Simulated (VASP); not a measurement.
# Ca10Mg2S in VASP: a series of runs, part 2 of 2

VASP 6.6.1. Earlier steps stand in the parts before.

**3. Single point, PBE**

Contents of INCAR:

```
SYSTEM = Ca10Mg2S
PREC = Accurate
ENCUT = 520
EDIFF = 1E-6
ISMEAR = 0
SIGMA = 0.05
LREAL = .False.
LASPH = .True.
NELM = 60
ALGO = Normal
ISIF = 2
LWAVE = .False.
LCHARG = .True.
GGA = PE
LELF = .True.
LVHAR = .True.
NBANDS = 67
```

Contents of KPOINTS:

```
Automatic mesh
0
Gamma
  3 3 1
  0 0 0
```

Contents of POSCAR:

```
Ca10Mg2S
1.0
    6.6066120000      0.0000000000      0.0000000000
    0.0000000000      6.2102690000      0.0000000000
    0.0000000000      0.0000000000     22.6012710000
Ca Mg S
10 2 1
Direct
    0.6483777161      0.4998414722      0.2067469126
    0.1552829196      0.4993807837      0.1130117859
    0.6781056614      0.5000000805      0.0442452993
    0.9909589060     -0.0018643315      0.1957966877
    0.4967953317     -0.0001441161      0.1200593099
    0.0608540353      0.4865286834      0.4676471071
    0.6168450637      0.5092436415      0.3705438070
    0.1508643159      0.4960823758      0.2848153982
    0.5257087899      0.0262658510      0.4622540033
    1.0092849406     -0.0059420937      0.3622576359
    0.0000000000      0.0000000000      0.0442452993
    0.4991496398      0.0018400169      0.2878672177
    0.5776823279      0.4544221836      0.4877518614
```

Potentials or basis: VASP PAW PBE potentials, release 64 (Ca_sv, Mg, S).

Run with:

```console
cat potpaw_PBE.64/Ca_sv/POTCAR potpaw_PBE.64/Mg/POTCAR potpaw_PBE.64/S/POTCAR > POTCAR
mpirun -np 1 vasp_std > vasp.out
```

OUTCAR:

```text
SYSTEM = Ca10Mg2S
   PREC = Accurate
   ENCUT = 520
   EDIFF = 1E-6
   ISMEAR = 0
   LREAL = .False.
   LASPH = .True.
   NELM = 60
   ISIF = 2
   GGA = PE

 ion  position               nearest neighbor table
   1  0.648  0.500  0.207-
   2  0.155  0.499  0.113-
   3  0.678  0.500  0.044-
   4  0.991  0.998  0.196-
   5  0.497  1.000  0.120-
   6  0.061  0.487  0.468-
   7  0.617  0.509  0.371-  13 2.68
   8  0.151  0.496  0.285-
   9  0.526  0.026  0.462-  13 2.74
  10  0.009  0.994  0.362-
  11  0.000  0.000  0.044-
  12  0.499  0.002  0.288-
  13  0.578  0.454  0.488-   7 2.68   9 2.74

  LATTYP: Found a simple orthorhombic cell.
 ALAT       =     6.2102690000
 B/A-ratio  =     1.0638205849
 C/A-ratio  =     3.6393384892

  Lattice vectors:

 A1 = (   0.0000000000,  -6.2102690000,   0.0000000000)
 A2 = (   6.6066120000,   0.0000000000,   0.0000000000)
 A3 = (   0.0000000000,   0.0000000000,  22.6012710000)

Analysis of symmetry for initial positions (statically):
=====================================================================
 Subroutine PRICEL returns:
 Original cell was already a primitive cell.

 Routine SETGRP: Setting up the symmetry group for a
 simple orthorhombic supercell.

 Subroutine GETGRP returns: Found  1 space group operations
 (whereof  1 operations were pure point group operations)
 out of a pool of  8 trial point group operations.

The static configuration has the point symmetry C_1 .

Analysis of symmetry for dynamics (positions and initial velocities):
=====================================================================
 Subroutine PRICEL returns:
 Original cell was already a primitive cell.

[... 135 lines left out ...]
   LHFCALC =     F    Hartree Fock is set to
   AEXX    =    0.0000 exact exchange contribution
   IVDW    =     0    specifies the selected vdW correction
   LEPSILON=     F    determine dielectric tensor
   LRPA    =     F    only Hartree local field effects (RPA)
 non-spin polarized calculation
 Gauss-broadening in eV      SIGMA  =   0.05
  energy-cutoff  :      520.00
  volume of cell :      927.30
 maximum number of plane-waves:     25023
 NGX is ok and might be reduce to    50

 number of electron     110.0000002 magnetization

 Free energy of the ion-electron system (eV)
  ---------------------------------------------------
  ext. energy  EPLUGINS =         0.00000000
  ---------------------------------------------------
  free energy    TOTEN  =       -26.85203397 eV

  energy without entropy =      -26.83866896  energy(sigma->0) =      -26.84535146

 E-fermi :  -0.2052     XC(G=0):  -4.8394

 val. band max:       -0.2263271502   @ k =   0.0000   0.0000   0.0000
 cond. band min:      -0.1130997517   @ k =   0.0000   0.3333   0.0000
 fundamental gap:      0.1132273985
 Fermi energy:        -0.2052156873

 k-point     1 :       0.0000    0.0000    0.0000
  band No.  band energies     occupation
      1     -43.0941      2.00000
      2     -42.7963      2.00000
      3     -42.7274      2.00000
      4     -42.2787      2.00000
      5     -42.1606      2.00000
      6     -42.1383      2.00000
[... 339 lines left out ...]
     66       1.0675      0.00000
     67       1.2529      0.00000

------------------------ aborting loop because EDIFF is reached ----------------------------------------

  FORCE on cell =-STRESS in cart. coord.  units (eV):
  Direction    XX          YY          ZZ          XY          YZ          ZX
  --------------------------------------------------------------------------------------
  -------------------------------------------------------------------------------------
  Total       -5.8513249     -3.9230342      0.0565035      0.0209097      0.0034518     -0.0452543
  in kB      -10.1098036     -6.7781411      0.0976257      0.0361274      0.0059640     -0.0781894
  external PRESSURE =      -5.5967730 kB  Pullay stress =       0.0000000 kB

 VOLUME and BASIS-vectors are now :
 -----------------------------------------------------------------------------
  energy-cutoff  :      520.00
  volume of cell :      927.30
      direct lattice vectors                 reciprocal lattice vectors
     6.606612000  0.000000000  0.000000000     0.151363513  0.000000000  0.000000000
     0.000000000  6.210269000  0.000000000     0.000000000  0.161023621  0.000000000
     0.000000000  0.000000000 22.601271000     0.000000000  0.000000000  0.044245299

 POSITION                                       TOTAL-FORCE (eV/Angst)
 -----------------------------------------------------------------------------------
      4.28358      3.10415      4.67274        -0.002256     -0.000363      0.008391
      1.02589      3.10129      2.55421         0.000397     -0.000502     -0.001950
      4.47998      3.10513      1.00000         0.069416      0.001063     -0.340213
      6.54688      6.19869      4.42525         0.000879     -0.000685      0.000488
      3.28213      6.20937      2.71349        -0.002896      0.000427      0.000464
      0.40204      3.02147     10.56942         0.008449     -0.000479      0.004196
      4.07526      3.16254      8.37476        -0.000804      0.011101     -0.017471
      0.99670      3.08080      6.43719         0.002080     -0.004122      0.000627
      3.47315      0.16312     10.44753        -0.002933     -0.020054     -0.000560
      0.06134      6.17337      8.18748        -0.002445     -0.003856     -0.000236
      0.00000      0.00000      1.00000        -0.062353     -0.000368      0.328631
      3.29769      0.01143      6.50616        -0.000198      0.001788     -0.006435
      3.81652      2.82208     11.02381        -0.007337      0.016053      0.024069
 -----------------------------------------------------------------------------------
    total drift:                               -0.000722      0.000788     -0.000490

  FREE ENERGIE OF THE ION-ELECTRON SYSTEM (eV)
  ---------------------------------------------------
  free  energy   TOTEN  =       -26.8520339673 eV

  energy  without entropy=      -26.8386689594  energy(sigma->0) =      -26.84535146
```

stdout:

```text
POSCAR found type information on POSCAR CaMgS
 POSCAR found :  3 types and      13 ions
 scaLAPACK will be used
 LDA part: xc-table for (Slater+PW92), standard interpolation
 POSCAR, INCAR and KPOINTS ok, starting setup
 FFT: planning ... GRIDC
 FFT: planning ... GRID_SOFT
 FFT: planning ... GRID
 WAVECAR not read
 entering main loop
```

Wall time 12 min (1 thread of Intel Xeon Platinum 8259CL at 2.50GHz (Skylake/Cascade Lake), shared host); peak memory 0.91 GiB.

What came out:

| Property | Result |
| --- | --- |
| Free energy | -26.8520 eV |
| Largest force | 0.347 eV/Å |
| Band gap on the k mesh | zero (bands 55 and 56 overlap by 0.18 eV) |

Forces in eV/Å, atoms in the order of the input:
```
Ca  -0.002  0.000  0.008
Ca   0.000 -0.001 -0.002
Ca   0.069  0.001 -0.340
Ca   0.001 -0.001  0.000
Ca  -0.003  0.000  0.000
Ca   0.008  0.000  0.004
Ca  -0.001  0.011 -0.017
Ca   0.002 -0.004  0.001
Ca  -0.003 -0.020 -0.001
Ca  -0.002 -0.004  0.000
Mg  -0.062  0.000  0.329
Mg   0.000  0.002 -0.006
S   -0.007  0.016  0.024
```

Caveat: there is no dipole correction, which matters where the two faces differ.

**4. Single point, PBE**

Contents of INCAR:

```
SYSTEM = Ca10Mg2S
ALGO = Normal ; EDIFF = 1E-6
ENCUT = 520 ; GGA = PE
ISIF = 2 ; ISMEAR = 0
LASPH = .True. ; LCHARG = .False.
LREAL = .False. ; LWAVE = .False.
NBANDS = 67 ; NELM = 100
PREC = Accurate ; SIGMA = 0.05
```

Contents of KPOINTS:

```
k-points
0
Gamma
  3 3 1
  0 0 0
```

Contents of POSCAR:

```
Ca10Mg2S
1.0
    6.6066120000      0.0000000000      0.0000000000
    0.0000000000      6.2102690000      0.0000000000
    0.0000000000      0.0000000000     22.6012710000
Ca Mg S
10 2 1
Direct
    0.6491475510      0.4999310014      0.2068953998
    0.1553313559      0.4993711222      0.1130756319
    0.6781056614      0.5000000805      0.0442452993
    0.9907544139     -0.0018289063      0.1959858806
    0.4968684403     -0.0001788972      0.1201984172
    0.1037298694      0.4882060664      0.4667310967
    0.6247983081      0.5064183210      0.3714202179
    0.1534332575      0.4964177880      0.2846428415
    0.5249609028      0.0220929238      0.4622895765
    1.0074999107     -0.0053240850      0.3624418290
    0.0000000000      0.0000000000      0.0442452993
    0.4995481799      0.0014608063      0.2882018892
    0.5264998156      0.4589398623      0.4869468624
```

Run with:

```console
cat potpaw_PBE.64/Ca_sv/POTCAR potpaw_PBE.64/Mg/POTCAR potpaw_PBE.64/S/POTCAR > POTCAR
mpirun -np 1 vasp_std > vasp.out
```

Wall time 16 min (1 thread of Intel Xeon (Emerald Rapids), shared host); peak memory 0.91 GiB.

Results (log left out):

```yaml
Free_energy: -27.0223 eV
Largest_force: 0.352 eV/Å
Band_gap_on_the_k_mesh: zero (bands 55 and 56 overlap by 0.20 eV)
```

Forces on the atoms (eV/Å):
```
Ca   0.007 -0.001  0.017
Ca   0.001  0.000 -0.001
Ca   0.073  0.002 -0.341
Ca   0.002  0.000  0.001
Ca  -0.005  0.000  0.005
Ca   0.299  0.026 -0.041
Ca   0.047  0.001  0.005
Ca   0.031 -0.001  0.002
Ca  -0.023 -0.028 -0.010
Ca  -0.016 -0.004  0.003
Mg  -0.066 -0.002  0.324
Mg   0.000 -0.004  0.009
S   -0.351  0.013  0.027
```

Levels at points of the mesh, in eV from the Fermi level:
```tsv
k point	band 52	band 53	band 54	band 55	band 56	band 57	band 58	band 59	band 60	band 61
(0.00, 0.00, 0.00)	-0.30	-0.21	-0.17	-0.04	-0.02	0.12	0.46	0.49	0.56	0.61
```

Caveat: there is no dipole correction, which matters where the two faces differ.

**5. Overview**

```csv
cell,gap on the mesh (eV),largest force (eV/Å)
"as given, atomic positions A",none,0.35
"as given, atomic positions B",none,0.35
"as given, atomic positions C",none,0.35
```

Alike in all rows: task single point; level PBE; potentials or basis VASP PAW PBE potentials, release 64 (Ca_sv, Mg, S); no spin polarisation; k mesh 3 × 3 × 1; cutoff (eV) 520; smearing gaussian 0.05 eV.

Caveats: there is no dipole correction, which matters where the two faces differ.

Total energies depend on the potentials used, so only differences within one code and one set of settings carry meaning.

The gap in the log of VASP goes by the Fermi energy; the results here count the filled bands.